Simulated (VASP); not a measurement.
Here is a VASP 6.6.1 calculation.

File INCAR:

```
SYSTEM = Li
PREC = Accurate
ENCUT = 520
EDIFF = 1E-7
ISMEAR = 0
SIGMA = 0.1
LREAL = Auto
LASPH = .TRUE.
NELM = 80
ALGO = Normal
ISIF = 2
LWAVE = .FALSE.
LCHARG = .FALSE.
LDIPOL = .TRUE.
IDIPOL = 3
DIPOL = 0.5 0.5 0.400
GGA = PE
IVDW = 12
NBANDS = 60
```

The input KPOINTS:

```
Automatic mesh
0
G
  3 3 1
  0 0 0
```

The input POSCAR:

```
Li
1.0
    8.6387373918      0.0000000000      0.0000000000
   -2.8795791306      8.1446797208      0.0000000000
    0.0000000000      0.0000000000     25.7589330293
Li
27
Direct
    0.1666666667      0.1666666667      0.3105718700
    0.1666666667      0.5000000000      0.3105718700
    0.1666666667      0.8333333333      0.3105718700
    0.5000000000      0.1666666667      0.3105718700
    0.5000000000      0.5000000000      0.3105718700
    0.5000000000      0.8333333333      0.3105718700
    0.8333333333      0.1666666667      0.3105718700
    0.8333333333      0.5000000000      0.3105718700
    0.8333333333      0.8333333333      0.3105718700
    0.3324388590      0.3340494140      0.3995888747
    0.3319625671      0.6673276243      0.4000317943
    0.3320763517      0.0001144605      0.4003751938
    0.6655049300      0.3338533950      0.3995565873
    0.6653591902      0.6673713427      0.4000019422
    0.6659934409      0.0012309951      0.3999085635
   -0.0012636079      0.3340790762      0.3993891164
   -0.0008706392      0.6676228564      0.4001988270
   -0.0009914244      0.0006087693      0.4001339000
    0.4963520333      0.5011008497      0.4889938365
    0.4977036526      0.8350616630      0.4884176881
    0.4992092411      0.1696948178      0.4889668647
    0.8291460828      0.5006329578      0.4887616696
    0.8299997862      0.8351676834      0.4890506816
    0.8328762108      0.1692613272      0.4889308894
    0.1632183431      0.5005911398      0.4884196287
    0.1628619759      0.8351557189      0.4898092226
    0.1655005434      0.1696527776      0.4887600244
```

Potentials or basis: VASP PAW PBE potentials, release 64 (Li_sv).

Run with:

```bash
$ cat potpaw_PBE.64/Li_sv/POTCAR > POTCAR
$ mpirun -np 1 vasp_std > vasp.out
```

Problem. Estimate the largest force.

Solution. 0.025 eV/Å.

Problem. What does it give for the band gap on the k mesh?

Solution. Zero (an odd number of electrons rules out a gap without spin polarisation).

Forces on the atoms (eV/Å):
```
Li  -0.001 -0.001 -0.003
Li   0.002  0.005 -0.005
Li   0.002 -0.001  0.003
Li  -0.003 -0.006  0.001
Li   0.000  0.003 -0.003
Li  -0.001 -0.001  0.005
Li  -0.003 -0.002 -0.012
Li   0.001  0.003  0.000
Li  -0.002 -0.001  0.002
Li  -0.004 -0.002  0.003
Li   0.002 -0.004 -0.020
Li   0.002  0.004 -0.015
Li   0.002  0.001  0.001
Li   0.000  0.003 -0.009
Li   0.003 -0.002 -0.011
Li   0.003 -0.002  0.004
Li  -0.003 -0.001 -0.011
Li  -0.001  0.000 -0.014
Li  -0.003  0.011  0.007
Li  -0.012  0.003  0.022
Li   0.002 -0.015  0.005
Li   0.006  0.013  0.009
Li   0.002 -0.005  0.011
Li  -0.007 -0.006  0.002
Li  -0.009  0.015  0.016
Li   0.013 -0.004  0.004
Li   0.009 -0.011  0.009
```

Time and hardware: the PBE+D3(BJ) single point behind this (27 atoms in its input) took 19 min on one MPI rank of Intel Xeon Platinum 8488C (Sapphire Rapids). The host was shared with other jobs, which can slow a run.
